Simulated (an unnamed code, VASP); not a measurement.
## One calculation of Ga2SeS3, two programs

```
Ga Se S
1.0
     3.60112    0.00000    0.00000
    -1.80056    3.11866    0.00000
     0.00000    0.00000   14.76978
Ga Se S
2 1 3
Direct
  0.33333 0.66667 0.11676
  0.33333 0.66667 0.28384
  0.00000 0.00000 0.63399
  0.00000 0.00000 0.77222
  0.66667 0.33333 0.04297
  0.66667 0.33333 0.35821
```

Alike in both runs: functional PBE; k mesh 4 × 4 × 1; occupations gaussian, width 0.15 eV; no spin polarisation.

The unnamed code relaxed the structure, and its values are those at the end. VASP's run is a single point on that final structure, the one shown.

```csv
,VASP,unnamed code
version,VASP 6.6.1,unnamed code
potentials or method,"VASP PAW PBE potentials, release 64 (Ga_d, Se, S)","scalar-relativistic, plane waves, PAW"
plane-wave cutoff (eV),520,420
valence electrons in the cell,50,60
```

```tsv
	VASP	unnamed code	unnamed code less VASP
gap on the k mesh at the Fermi level (eV)	none	none	-
pressure (GPa)	0.0	0.1	+0.04
rms of the force components (eV/Å)	0.011	0.019	+0.0079
```

A gap of «none» marks a metal or a gap that the smearing closes. VASP's potentials hold 50 valence electrons a cell and the unnamed code's 60, so a difference there can come from the potentials and not from the codes.

The k mesh is coarse, so the values compare programs but aren't converged.

Cost of the runs:

- unnamed code: 56 s of wall time on 1 thread of an Intel Xeon Platinum 8259CL (Skylake/Cascade Lake), started by `dft run input.yaml --threads 1 --pin off --max-ram 2560MiB --backend cpu --events-out ev --progress --plain --runs-dir out`.

Each run was timed once on a shared host, so it is rough. The unnamed code's time covers its whole relaxation, of 12 steps. The unnamed code was a development build. These times show the scale of the cost.
